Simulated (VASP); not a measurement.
# La16CO24 (a cell with a defect) in VASP: single point with PBE

Aim: the single point of La16CO24 (a cell with a defect) with PBE.

All numbers are computed with VASP 6.6.1; they aren't measurements. Logs are shortened: lines on timing, memory, paths and dates and some standing lists are left out, and cuts for length are marked.

## Step 1: The cell of the first run

The cell holds a defect, 41 atoms: a = 7.881 Å, b = 7.881 Å, c = 12.376 Å, α = 90.00°, β = 90.00°, γ = 120.00°.

## Step 2: Single point, PBE

The input, INCAR:

```
SYSTEM = La16CO24
PREC     = Accurate       ! precision mode
ENCUT    = 520            ! plane-wave cutoff, eV
EDIFF    = 1E-6           ! SCF threshold, eV
ISMEAR   = -1             ! smearing method
SIGMA    = 0.01           ! smearing width, eV
LREAL    = Auto         
LASPH    = .TRUE.         ! aspherical terms in the spheres
NELM     = 60             ! most SCF steps
ALGO     = Normal         ! electronic algorithm
ISIF     = 2              ! what is computed and relaxed
LWAVE    = .FALSE.        ! write WAVECAR
LCHARG   = .FALSE.        ! write CHGCAR
GGA      = PE             ! functional
NBANDS   = 188            ! bands
```

The input, KPOINTS:

```
Automatic mesh
0
Gamma
  1 1 1
  0.25 0.25 0.25
```

The input, POSCAR:

```
La16CO24
1.0
    7.8811453700     -0.0000000600      0.0000000000
   -3.9405726400      6.8252721300      0.0000000000
    0.0000000000      0.0000000000     12.3757188400
La O C
16 24 1
Direct
    0.3422333345      0.1498923414      0.3951241187
    0.1512674828      0.3539980477      0.0973296998
    0.3322213694      0.1629445682      0.8776505947
    0.1613530697      0.3333979900      0.6260327259
    0.3314775010      0.6426924724      0.3716320692
    0.1481736584      0.8374663896      0.1345087927
    0.3393960573      0.6773809062      0.8779160338
    0.1682124827      0.8333776151      0.6270126285
    0.8439684509      0.1651638249      0.3706930530
    0.6625798160      0.3485112380      0.1260439107
    0.8199000832      0.1585431362      0.8746653944
    0.6619929740      0.3292693679      0.6251465551
    0.8377430637      0.6712706780      0.3807684273
    0.6727336936      0.8468157650      0.1261707720
    0.8295995818      0.6694229860      0.8776833201
    0.6594320672      0.8340158357      0.6206962278
    0.3303629521      0.1907538623      0.1771745164
    0.1879169353      0.3137274193      0.2954098301
   -0.0230746619     -0.0179780380     -0.0049677114
    0.3311929545      0.1637588947      0.6785695529
    0.1596763263      0.3377893168      0.8404963085
    0.0054310302      0.0115056219      0.4993540238
    0.3310298133      0.6753729276      0.1703510743
    0.1697286688      0.8115374603      0.3382089602
   -0.0186789699      0.5213710063      0.0098930819
    0.3297026665      0.6633905482      0.6812493164
    0.1623188709      0.8359936280      0.8209654026
    0.0186305171      0.4655015860      0.4927350143
    0.8199350472      0.1812912402      0.1707824028
    0.6697950341      0.3357913057      0.3341898805
    0.4959398529      0.0077633578     -0.0098685985
    0.8313231392      0.1652953946      0.6810245214
    0.6608634556      0.3364010981      0.8209571607
    0.5021581941     -0.0037538386      0.5103641317
    0.8254200924      0.6660292752      0.1891084494
    0.6609350275      0.8344942049      0.3270645570
    0.5163633774      0.5275971364     -0.0022030235
    0.8352200739      0.6630091759      0.6655934986
    0.6622061080      0.8343598513      0.8163325404
    0.4852232539      0.4940934171      0.5024687519
    0.1485618745      0.1367138176      0.2365106252
```

Potentials or basis: VASP PAW PBE potentials, release 64 (La, O, C).

Command:

```console
cat potpaw_PBE.64/La/POTCAR potpaw_PBE.64/O/POTCAR potpaw_PBE.64/C/POTCAR > POTCAR
mpirun -np 1 vasp_std > vasp.out
```

OUTCAR:

```text
SYSTEM = La16CO24
   PREC = Accurate
   ENCUT = 520
   EDIFF = 1E-6
   ISMEAR = -1
   LREAL = Auto
   LASPH = .TRUE.
   NELM = 60
   ISIF = 2
   GGA = PE

 ion  position               nearest neighbor table
   1  0.342  0.150  0.395-  30 2.37  24 2.41  41 2.46  18 2.50  34 2.57  22 2.65  40 2.71  17 2.72
                            12 3.59   8 3.59
   2  0.151  0.354  0.097-  23 2.38  41 2.42  29 2.44  18 2.51  17 2.54  25 2.54  37 2.78   7 3.51
                            11 3.57
   3  0.332  0.163  0.878-  27 2.34  33 2.35  21 2.42  20 2.46  31 2.58
   4  0.161  0.333  0.626-  32 2.35  26 2.35  20 2.41  28 2.50  21 2.65  40 2.69  22 2.70
   5  0.331  0.643  0.372-  24 2.29  36 2.33  18 2.44  23 2.50  28 2.61  40 2.62
   6  0.148  0.837  0.135-  35 2.31  23 2.40  17 2.47  24 2.54  25 2.65  41 2.67  19 2.76
   7  0.339  0.677  0.878-  39 2.33  21 2.36  27 2.40  26 2.44  31 2.65  37 2.68   2 3.51
   8  0.168  0.833  0.627-  38 2.32  20 2.34  26 2.36  27 2.40  34 2.70  22 2.81   1 3.59
   9  0.844  0.165  0.371-  36 2.32  30 2.40  29 2.49  18 2.53  28 2.55  22 2.68
  10  0.663  0.349  0.126-  29 2.28  35 2.30  17 2.36  30 2.58  25 2.61  37 2.73
  11  0.820  0.159  0.875-  39 2.33  21 2.36  33 2.39  32 2.40  31 2.63  19 2.72   2 3.57
  12  0.662  0.329  0.625-  38 2.33  20 2.35  32 2.38  33 2.42  34 2.68  40 2.78   1 3.59
  13  0.838  0.671  0.381-  24 2.34  30 2.36  35 2.37  36 2.41  22 2.75
  14  0.673  0.847  0.126-  29 2.35  23 2.40  35 2.41  36 2.49  19 2.64  37 2.70
  15  0.830  0.669  0.878-  27 2.38  33 2.38  39 2.39  19 2.58  37 2.61  25 2.62  38 2.63
  16  0.659  0.834  0.621-  26 2.37  32 2.38  39 2.42  38 2.43  34 2.57  40 2.74  22 2.80
  17  0.330  0.191  0.177-  41 1.47  10 2.36   6 2.47   2 2.54   1 2.72
  18  0.188  0.314  0.295-  41 1.46   5 2.44   1 2.50   2 2.51   9 2.53
  19  0.977  0.982  0.995-  15 2.58  14 2.64  11 2.72   6 2.76
  20  0.331  0.164  0.679-   8 2.34  12 2.35   4 2.41   3 2.46
  21  0.160  0.338  0.840-  11 2.36   7 2.36   3 2.42   4 2.65
  22  0.005  0.012  0.499-   1 2.65   9 2.68   4 2.70  13 2.75  16 2.80   8 2.81
  23  0.331  0.675  0.170-   2 2.38  14 2.40   6 2.40   5 2.50
  24  0.170  0.812  0.338-   5 2.29  13 2.34   1 2.41   6 2.54
  25  0.981  0.521  0.010-   2 2.54  10 2.61  15 2.62   6 2.65
  26  0.330  0.663  0.681-   4 2.35   8 2.36  16 2.37   7 2.44
  27  0.162  0.836  0.821-   3 2.34  15 2.38   7 2.40   8 2.40
  28  0.019  0.466  0.493-   4 2.50   9 2.55   5 2.61
  29  0.820  0.181  0.171-  10 2.28  14 2.35   2 2.44   9 2.49
  30  0.670  0.336  0.334-  13 2.36   1 2.37   9 2.40  10 2.58
  31  0.496  0.008  0.990-   3 2.58  11 2.63   7 2.65
  32  0.831  0.165  0.681-   4 2.35  12 2.38  16 2.38  11 2.40
  33  0.661  0.336  0.821-   3 2.35  15 2.38  11 2.39  12 2.42
  34  0.502  0.996  0.510-   1 2.57  16 2.57  12 2.68   8 2.70
  35  0.825  0.666  0.189-  10 2.30   6 2.31  13 2.37  14 2.41
  36  0.661  0.834  0.327-   9 2.32   5 2.33  13 2.41  14 2.49
  37  0.516  0.528  0.998-  15 2.61   7 2.68  14 2.70  10 2.73   2 2.78
  38  0.835  0.663  0.666-   8 2.32  12 2.33  16 2.43  15 2.63
  39  0.662  0.834  0.816-  11 2.33   7 2.33  15 2.39  16 2.42
  40  0.485  0.494  0.502-   5 2.62   4 2.69   1 2.71  16 2.74  12 2.78
  41  0.149  0.137  0.237-  18 1.46  17 1.47   2 2.42   1 2.46   6 2.67

  LATTYP: Found a hexagonal cell.
 ALAT       =     7.8811453700
 C/A-ratio  =     1.5702944507

  Lattice vectors:

 A1 = (   7.8811453700,  -0.0000000600,   0.0000000000)
 A2 = (  -3.9405726400,   6.8252721300,   0.0000000000)
 A3 = (   0.0000000000,   0.0000000000,  12.3757188400)

Analysis of symmetry for initial positions (statically):
=====================================================================
 Subroutine PRICEL returns:
 Original cell was already a primitive cell.

 Routine SETGRP: Setting up the symmetry group for a
 hexagonal supercell.

 Subroutine GETGRP returns: Found  1 space group operations
 (whereof  1 operations were pure point group operations)
 out of a pool of 24 trial point group operations.

The static configuration has the point symmetry C_1 .

Analysis of symmetry for dynamics (positions and initial velocities):
=====================================================================
 Subroutine PRICEL returns:
 Original cell was already a primitive cell.

 Routine SETGRP: Setting up the symmetry group for a
 hexagonal supercell.

 Subroutine GETGRP returns: Found  1 space group operations
 (whereof  1 operations were pure point group operations)
 out of a pool of 24 trial point group operations.

The dynamic configuration has the point symmetry C_1 .

 Subroutine INISYM returns: Found  1 space group operations
 (whereof  1 operations are pure point group operations),
 and found     1 'primitive' translations

[... 106 lines left out ...]
 Grid dimensions read from file:
 generate k-points for:    1    1    1

 Generating k-lattice:

  Cartesian coordinates                     Fractional coordinates (reciprocal lattice)
     0.126885111  0.073257152  0.000000000     1.000000000  0.000000000  0.000000000
     0.000000001  0.146514305  0.000000000     0.000000000  1.000000000  0.000000000
     0.000000000  0.000000000  0.080803387     0.000000000  0.000000000  1.000000000

  Length of vectors
     0.146514305  0.146514305  0.080803387

  Shift w.r.t. Gamma in fractional coordinates (k-lattice)
     0.250000000  0.250000000  0.250000000

 Subroutine IBZKPT returns following result:
 ===========================================

 Found      6 irreducible k-points:

 Following reciprocal coordinates:
            Coordinates               Weight
  0.250000  0.250000  0.250000      2.000000
 -0.250000  0.500000  0.250000      2.000000
  0.500000  0.250000  0.250000      2.000000
 -0.250000 -0.250000  0.250000      2.000000
  0.250000  0.500000  0.250000      2.000000
  0.500000 -0.250000  0.250000      2.000000
   k-points           NKPTS =      6   k-points in BZ     NKDIM =      6   number of bands    NBANDS=    188
   number of dos      NEDOS =    301   number of ions     NIONS =     41
   total plane-waves  NPLWV = 345600
   dimension x,y,z NGX =    60 NGY =   60 NGZ =   96
   dimension x,y,z NGXF=   120 NGYF=  120 NGZF=  192
   ions per type =              16  24   1
   NGX,Y,Z   is equivalent  to a cutoff of  12.66, 12.66, 12.90 a.u.
   NGXF,Y,Z  is equivalent  to a cutoff of  25.31, 25.31, 25.79 a.u.
 SYSTEM =  La16CO24
   PREC   = accura    normal or accurate (medium, high low for compatibility)
   ISTART =      0    job   : 0-new  1-cont  2-samecut
   ICHARG =      2    charge: 1-file 2-atom 10-const
   ISPIN  =      1    spin polarized calculation?
   LNONCOLLINEAR =      F non collinear calculations
   LSORBIT =      F    spin-orbit coupling
   LASPH  =      T    aspherical Exc in radial PAW
   ENCUT  =  520.0 eV  38.22 Ry    6.18 a.u.  14.65 14.65 23.01*2*pi/ulx,y,z
   NELM   =     60;   NELMIN=  2; NELMDL= -5     # of ELM steps
   EDIFF  = 0.1E-05   stopping-criterion for ELM
   LREAL  =      T    real-space projection
   EDIFFG = 0.1E-04   stopping-criterion for IOM
   NSW    =      0    number of steps for IOM
   IBRION =     -1    ionic relax: 0-MD 1-quasi-New 2-CG
   NFREE  =      0    steps in history (QN), initial steepest desc. (CG)
   ISIF   =      2    stress and relaxation
   ISYM   =      2    0-nonsym 1-usesym 2-fastsym
   POTIM  = 0.5000    time-step for ionic-motion
   TEBEG  =    0.0;   TEEND  =   0.0 temperature during run
   PSTRESS=    0.0 pullay stress
   NELECT =     324.0000    total number of electrons
   NUPDOWN=      -1.0000    fix difference up-down
   EMIN   =  10.00;   EMAX   =-10.00  energy-range for DOS
   EFERMI =   0.00;   METHOD = LEGACY
   ISMEAR =    -1;   SIGMA  =   0.01  broadening in eV -4-tet -1-fermi 0-gaus
   EFERMI_NEDOS =   21; number of points for ismear=-14 and -15
   IALGO  =     38    algorithm
   IMIX   =      4    mixing-type and parameters
     AMIX     =   0.40;   BMIX     =  1.00
     AMIX_MAG =   1.60;   BMIX_MAG =  1.00
  volume/ion in A,a.u.               =      16.24       109.57
  Fermi-wavevector in a.u.,A,eV,Ry     =   1.287745  2.433485 22.562372  1.658288
  Thomas-Fermi vector in A             =   2.419741
   LORBIT       =      0    0 simple, 1 ext, 2 COOP (PROOUT), +10 PAW based schemes
   GGA     = PE    functional components
   LHFCALC =     F    Hartree Fock is set to
   AEXX    =    0.0000 exact exchange contribution
   IVDW    =     0    specifies the selected vdW correction
   LEPSILON=     F    determine dielectric tensor
   LRPA    =     F    only Hartree local field effects (RPA)
 non-spin polarized calculation
  energy-cutoff  :      520.00
  volume of cell :      665.70
 maximum number of plane-waves:     17910
 NGX is ok and might be reduce to    60

 number of electron     324.0000015 magnetization

 Free energy of the ion-electron system (eV)
  ---------------------------------------------------
  ext. energy  EPLUGINS =         0.00000000
  ---------------------------------------------------
  free energy    TOTEN  =      -338.99043462 eV

  energy without entropy =     -338.99043462  energy(sigma->0) =     -338.99043462

 E-fermi :   8.3946     XC(G=0): -10.4645

 val. band max:        8.1404099677   @ k =   0.5000  -0.2500   0.2500
 cond. band min:       9.8341067080   @ k =   0.5000   0.2500   0.2500
 fundamental gap:      1.6936967404
 Fermi energy:         8.3945926465

 k-point     1 :       0.2500    0.2500    0.2500
  band No.  band energies     occupation
      1     -23.9177      2.00000
      2     -23.8683      2.00000
      3     -23.8598      2.00000
      4     -23.8316      2.00000
      5     -23.8063      2.00000
      6     -23.7732      2.00000
[... 1051 lines left out ...]
    173      10.5434      0.00000
    174      10.5894      0.00000
 [bands above 174 left out]

------------------------ aborting loop because EDIFF is reached ----------------------------------------

  FORCE on cell =-STRESS in cart. coord.  units (eV):
  Direction    XX          YY          ZZ          XY          YZ          ZX
  --------------------------------------------------------------------------------------
  -------------------------------------------------------------------------------------
  Total        1.7481056      5.5067510      3.9476943      2.2584571     -2.7764485      2.5784378
  in kB        4.2072519     13.2533687      9.5011101      5.4355400     -6.6822153      6.2056533
  external PRESSURE =       8.9872436 kB  Pullay stress =       0.0000000 kB

 VOLUME and BASIS-vectors are now :
 -----------------------------------------------------------------------------
  energy-cutoff  :      520.00
  volume of cell :      665.70
      direct lattice vectors                 reciprocal lattice vectors
     7.881145370 -0.000000060  0.000000000     0.126885111  0.073257152  0.000000000
    -3.940572640  6.825272130  0.000000000     0.000000001  0.146514305  0.000000000
     0.000000000  0.000000000 12.375718840     0.000000000  0.000000000  0.080803387

 POSITION                                       TOTAL-FORCE (eV/Angst)
 -----------------------------------------------------------------------------------
      2.10653      1.02306      4.88994        -0.117408      0.059091     -0.002163
     -0.20279      2.41613      1.20452         0.143316     -0.073497     -0.019615
      1.97619      1.11214     10.86156        -0.141463      0.073045     -0.014899
     -0.04213      2.27553      7.74761         0.123211     -0.062307     -0.004764
      0.07985      4.38655      4.59921        -0.089698      0.016631     -0.011905
     -2.13232      5.71594      1.66464         0.106270     -0.049254     -0.027191
[... 33 lines left out ...]
      1.87710      3.37232      6.21841         0.025803      0.002928      0.015637
      0.63211      0.93311      2.92699        -0.381651     -0.273869      0.048881
 -----------------------------------------------------------------------------------
    total drift:                                0.015068      0.007340      0.004508

  FREE ENERGIE OF THE ION-ELECTRON SYSTEM (eV)
  ---------------------------------------------------
  free  energy   TOTEN  =      -338.9904346212 eV

  energy  without entropy=     -338.9904346212  energy(sigma->0) =     -338.99043462
```

It took 58 min on 1 thread of Intel Xeon Platinum 8259CL at 2.50GHz (Skylake/Cascade Lake), shared host; peak memory 1 GiB.

Results:

* Free energy: -338.9904 eV
* Pressure: 0.9 GPa
* Largest force: 0.472 eV/Å
* Band gap on the k mesh: 1.69 eV

Forces on the atoms (eV/Å):
```
La  -0.117  0.059 -0.002
La   0.143 -0.073 -0.020
La  -0.141  0.073 -0.015
La   0.123 -0.062 -0.005
La  -0.090  0.017 -0.012
La   0.106 -0.049 -0.027
La  -0.110  0.054 -0.009
La   0.128 -0.077  0.012
La  -0.128  0.065 -0.005
La   0.062 -0.035 -0.063
La  -0.125  0.086 -0.029
La   0.113 -0.050  0.009
La  -0.111  0.083 -0.068
La   0.121 -0.050  0.060
La  -0.089  0.061 -0.029
La   0.140 -0.093 -0.015
O    0.181  0.024  0.121
O   -0.101  0.148  0.218
O    0.052  0.028  0.003
O   -0.112  0.074 -0.021
O    0.127 -0.067 -0.018
O    0.005 -0.011  0.009
O   -0.063  0.105  0.032
O    0.147 -0.077 -0.070
O    0.030 -0.007 -0.026
O   -0.112  0.078 -0.007
O    0.138 -0.083 -0.012
O   -0.052  0.028  0.042
O   -0.144  0.055  0.011
O    0.123 -0.056 -0.066
O   -0.031  0.038 -0.005
O   -0.116  0.071 -0.017
O    0.136 -0.076 -0.015
O    0.022  0.002 -0.020
O   -0.025  0.045 -0.040
O    0.112 -0.027  0.003
O    0.030 -0.046 -0.008
O   -0.124  0.078  0.018
O    0.105 -0.058  0.023
O    0.026  0.003  0.016
C   -0.382 -0.274  0.049
```

Stress tensor (GPa, compression positive):
```
 0.42  0.54  0.62
 0.54  1.33 -0.67
 0.62 -0.67  0.95
```

Caveat: spin-orbit coupling is left out, which moves the levels of the heavy elements.
